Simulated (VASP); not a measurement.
# SmO3 (Fm-3m) in VASP: notebook, part 2 of 2

VASP 6.6.1. Earlier steps stand in the parts before.

## 4. Single point, PBE

This run uses another cell than the first one, of 11.34 Å³/atom, 0.997 times its volume.

The input, INCAR:

```
SYSTEM = SmO3
ALGO = Normal ; EDIFF = 1E-6
ENCUT = 520 ; GGA = PE
ISIF = 2 ; ISMEAR = 0
LASPH = .True. ; LCHARG = .True.
LELF = .True. ; LREAL = .False.
LVHAR = .True. ; LWAVE = .False.
NBANDS = 25 ; NELM = 100
PREC = Accurate ; SIGMA = 0.1
```

The input, KPOINTS:

```
k-points
0
Gamma
  14 14 14
  0 0 0
```

The input, POSCAR:

```
SmO3
1.0
    0.0000000000      2.8303420867      2.8303420867
    2.8303420867      0.0000000000      2.8303420867
    2.8303420867      2.8303420867      0.0000000000
Sm O
1 3
Direct
    0.0000000000      0.0000000000      0.0000000000
    0.2500000000      0.2500000000      0.2500000000
    0.7500000000      0.7500000000      0.7500000000
    0.5000000000      0.5000000000      0.5000000000
```

Run with:

```sh
> cat potpaw_PBE.64/Sm/POTCAR potpaw_PBE.64/O/POTCAR > POTCAR
> mpirun -np 1 vasp_std > vasp.out
```

Run time: 7.9 min. Hardware: 1 thread of AMD EPYC 7R43 (Zen 3), shared host; peak memory 0.27 GiB.

It converged, with:

* Free energy: -25.5222 eV
* Pressure: -14.9 GPa
* Band gap on the k mesh: zero (band 17 reaches 2.72 eV, above the bottom of band 18 at 2.62 eV)

Levels at points of the mesh, in eV from the Fermi level:
```tsv
k point	band 15	band 16	band 17	band 18	band 19	band 20
(0.00, 0.00, 0.00)	0.02	0.02	0.08	0.08	0.08	0.12
(0.50, 0.00, 0.00)	-0.34	-0.02	-0.02	0.02	0.03	0.10
(0.50, 0.50, 0.00)	-0.42	-0.42	-0.08	0.08	0.08	0.14
```

Caveat: spin-orbit coupling is left out, which moves the levels of the heavy elements; the run has no spin polarisation; without U or exact exchange the f levels are misplaced, which can close gaps and shift moments and volumes. With open d or f shells a metallic result of PBE can be an artefact of self-interaction; +U or a hybrid may open a gap.

## 5. Relaxation of cell and atoms, PBE

The input, INCAR:

```
SYSTEM = SmO3
PREC     = Accurate       ! precision mode
ENCUT    = 600            ! plane-wave cutoff, eV
EDIFF    = 1E-7           ! SCF threshold, eV
ISMEAR   = 0              ! smearing method
SIGMA    = 0.1            ! smearing width, eV
LREAL    = .FALSE.        ! projectors in reciprocal space
LASPH    = .TRUE.         ! aspherical terms in the spheres
NELM     = 100            ! most SCF steps
ALGO     = Normal         ! electronic algorithm
ISIF     = 3              ! what is computed and relaxed
LWAVE    = .FALSE.        ! write WAVECAR
LCHARG   = .FALSE.        ! write CHGCAR
GGA      = PE             ! functional
IBRION   = 2              ! ionic algorithm
NSW      = 100            ! ionic steps
EDIFFG   = -0.01          ! ionic threshold
```

The input, KPOINTS:

```
regular mesh
0
G
  14 14 14
  0 0 0
```

The input, POSCAR:

```
SmO3
1.0
    0.0000000000      2.8330841247      2.8330841247
    2.8330841247      0.0000000000      2.8330841247
    2.8330841247      2.8330841247      0.0000000000
Sm O
1 3
Direct
    0.0000000000      0.0000000000      0.0000000000
    0.2500000000      0.2500000000      0.2500000000
    0.7500000000      0.7500000000      0.7500000000
    0.5000000000      0.5000000000      0.5000000000
```

Potentials or basis: VASP PAW PBE potentials, release 64 (Sm, O).

Run with:

```sh
> cat potpaw_PBE.64/Sm/POTCAR potpaw_PBE.64/O/POTCAR > POTCAR
> mpirun -np 1 vasp_std > vasp.out
```

OUTCAR:

```text
SYSTEM = SmO3
   PREC = Accurate
   ENCUT = 600
   EDIFF = 1E-7
   ISMEAR = 0
   LREAL = .FALSE.
   LASPH = .TRUE.
   NELM = 100
   ISIF = 3
   GGA = PE
   IBRION = 2
   NSW = 100
   EDIFFG = -0.01

 ion  position               nearest neighbor table
   1  0.000  0.000  0.000-   3 2.45   3 2.45   3 2.45   2 2.45   3 2.45   2 2.45   2 2.45   2 2.45

   2  0.250  0.250  0.250-   1 2.45   1 2.45   1 2.45   1 2.45
   3  0.750  0.750  0.750-   1 2.45   1 2.45   1 2.45   1 2.45
   4  0.500  0.500  0.500-

  LATTYP: Found a face centered cubic cell.
 ALAT       =     5.6661682494

  Lattice vectors:

 A1 = (   0.0000000000,   2.8330841247,   2.8330841247)
 A2 = (   2.8330841247,   0.0000000000,   2.8330841247)
 A3 = (   2.8330841247,   2.8330841247,   0.0000000000)

[... 260 lines left out ...]
  ---------------------------------------------------
  free energy    TOTEN  =       -25.78134351 eV

  energy without entropy =      -25.63113020  energy(sigma->0) =      -25.70623686

 E-fermi :   3.6865     XC(G=0): -12.5614

 val. band max:        3.6865270111   @ k =  -0.2857   0.0714   0.0000
 cond. band min:       3.6866572496   @ k =  -0.3571   0.4286   0.2143
 fundamental gap:      0.0001302385
 Fermi energy:         3.6865460020

 k-point     1 :       0.0000    0.0000    0.0000
  band No.  band energies     occupation
      1     -34.6651      2.00000
      2     -15.1039      2.00000
      3     -13.8861      2.00000
      4     -13.8861      2.00000
      5     -13.8861      2.00000
      6     -12.7066      2.00000
[... 565 lines left out ...]
     20       3.9845      0.00003
     21       4.1700      0.00000

 [... further k-points ...]

------------------------ aborting loop because EDIFF is reached ----------------------------------------

  FORCE on cell =-STRESS in cart. coord.  units (eV):
  Direction    XX          YY          ZZ          XY          YZ          ZX
  --------------------------------------------------------------------------------------
  -------------------------------------------------------------------------------------
  Total       -0.0138413     -0.0138413     -0.0138413      0.0000000     -0.0000000      0.0000000
  in kB       -0.5472555     -0.5472555     -0.5472555      0.0000000     -0.0000000      0.0000000
  external PRESSURE =      -0.5472555 kB  Pullay stress =       0.0000000 kB
[... 19 lines left out ...]
  FREE ENERGIE OF THE ION-ELECTRON SYSTEM (eV)
  ---------------------------------------------------
  free  energy   TOTEN  =       -25.7813435125 eV

  energy  without entropy=      -25.6311301997  energy(sigma->0) =      -25.70623686

 reached required accuracy - stopping structural energy minimisation
```

CONTCAR:

```text
SmO3
   1.00000000000000
     0.0000000000000000    2.7261900431798258    2.7261900431798258
     2.7261900431798258   -0.0000000000000000    2.7261900431798258
     2.7261900431798258    2.7261900431798258    0.0000000000000000
  Sm              O
     1     3
Direct
     0.0000000000000000    0.0000000000000000    0.0000000000000000
     0.2500000000000000    0.2500000000000000    0.2500000000000000
     0.7500000000000000    0.7500000000000000    0.7500000000000000
     0.5000000000000000    0.5000000000000000    0.5000000000000000

  0.00000000E+00  0.00000000E+00  0.00000000E+00
  0.00000000E+00  0.00000000E+00  0.00000000E+00
  0.00000000E+00  0.00000000E+00  0.00000000E+00
  0.00000000E+00  0.00000000E+00  0.00000000E+00
```

It took 24 min on 1 thread of AMD EPYC 7R43 (Zen 3), shared host; peak memory 0.25 GiB.

Results:

```yaml
Free_energy: -25.7813 eV
Relaxed_volume: 10.13 Å³/atom
Relaxed_cell: a = 3.855 Å, b = 3.855 Å, c = 3.855 Å, α = 60.00°, β = 60.00°, γ = 60.00°
Space_group_after_relaxing_to_0.05_Å: Fm-3m (No. 225)
Energy_gained_by_relaxing: 66.7 meV/atom
Ionic_steps: 3
Pressure_after_relaxing: -0.1 GPa
Band_gap_on_the_k_mesh: zero (band 17 reaches 3.82 eV, above the bottom of band 18 at 3.66 eV)
```

Step by step:
| step | energy change (eV) | largest force (eV/Å) | pressure (GPa) | volume (Å³) |
| --- | --- | --- | --- | --- |
| 1 | 0.0000 | 0.0000 | -15.36 | 45.48 |
| 2 | -0.2173 | 0.0000 | 9.66 | 38.68 |
| 3 | -0.2666 | 0.0000 | -0.05 | 40.52 |

Final structure:
```
Sm O
1.0
     0.00000    2.72619    2.72619
     2.72619    0.00000    2.72619
     2.72619    2.72619    0.00000
Sm O
1 3
Direct
  0.00000 0.00000 0.00000
  0.25000 0.25000 0.25000
  0.75000 0.75000 0.75000
  0.50000 0.50000 0.50000
```

Levels at points of the mesh, in eV from the Fermi level:
```
           k point  band 13  band 14  band 15  band 16  band 17  band 18  band 19  band 20  band 21
(0.00, 0.00, 0.00)    -3.20     0.02     0.02     0.02     0.13     0.13     0.13     0.17     0.76
(0.50, 0.00, 0.00)    -1.97    -0.47    -0.47    -0.03    -0.03     0.02     0.04     0.10     0.44
(0.50, 0.50, 0.00)    -1.65    -1.38    -0.53    -0.53    -0.12     0.10     0.10     0.19     0.89
```

Caveat: spin-orbit coupling is left out, which moves the levels of the heavy elements; the run has no spin polarisation; without U or exact exchange the f levels are misplaced, which can close gaps and shift moments and volumes.

## 6. The runs side by side

| task | cell | k mesh | cutoff (eV) | gap on the mesh (eV) | pressure (GPa) | relaxed volume (Å³/atom) |
| --- | --- | --- | --- | --- | --- | --- |
| single point | a = 4.007 Å, angles 60.0°, 4 atoms | 6 × 6 × 6 | 520 | none | -15.0 | - |
| relaxation of cell and atoms | relaxed from a = 4.389 Å, angles 60.0°, 4 atoms | 6 × 6 × 6 | 600 | none | 0.2 | 10.14 |
| single point | a = 4.003 Å, angles 60.0°, 4 atoms | 14 × 14 × 14 | 520 | none | -14.9 | - |
| relaxation of cell and atoms | relaxed from a = 4.007 Å, angles 60.0°, 4 atoms | 14 × 14 × 14 | 600 | none | -0.1 | 10.13 |

Alike in all rows: level PBE; potentials or basis VASP PAW PBE potentials, release 64 (Sm, O); no spin polarisation; smearing gaussian 0.1 eV.

Caveats: spin-orbit coupling is left out, which moves the levels of the heavy elements; the run has no spin polarisation; without U or exact exchange the f levels are misplaced, which can close gaps and shift moments and volumes; the electronic state changed during the relaxation (some runs); the volume moved by over 15 % at a fixed basis, so the end points are rough (some runs).

Absolute energies hang on the potentials; compare differences alone.
